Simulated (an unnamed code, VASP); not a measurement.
## Pt in VASP and in the unnamed code

```
Pt
1.0
     0.00000    1.97237    1.97237
     1.97237    0.00000    1.97237
     1.97237    1.97237    0.00000
Pt
1
Direct
  0.00000 0.00000 0.00000
```

Alike in both runs: task single point; functional LDA; k mesh 22 × 22 × 22; occupations gaussian, width 0.15 eV; no spin polarisation.

|  | VASP | unnamed code |
| --- | --- | --- |
| version | VASP 6.6.1 | unnamed code |
| potentials or method | VASP PAW LDA potentials, release 64 (Pt), cutoff 520 eV | scalar-relativistic, plane waves, PAW |
| valence electrons in the cell | 10 | 18 |

```tsv
	VASP	unnamed code	unnamed code less VASP
gap on the k mesh at the Fermi level (eV)	none	none	-
pressure (GPa)	-10.1	-10.7	-0.67
```

LDA's correlation is that of Perdew and Zunger in VASP and of Perdew and Wang (1992) in the unnamed code. A gap of «none» marks a metal or a gap that the smearing closes. VASP's potentials hold 10 valence electrons a cell and the unnamed code's 18, so a difference there can come from the potentials and not from the codes.

Neither program's run includes spin-orbit coupling.

Cost of the runs:

- unnamed code: 2.6 s of wall time on 1 thread of an Intel Xeon 6975P-C (Granite Rapids), started by `dft run input.yaml --threads 1 --pin off --max-ram 2048MiB --backend cpu --events-out ev --progress --plain --runs-dir out`.

Each run was timed once on a host shared with other jobs, which can slow it. A run may also have computed things that aren't shown. The unnamed code was a development build.
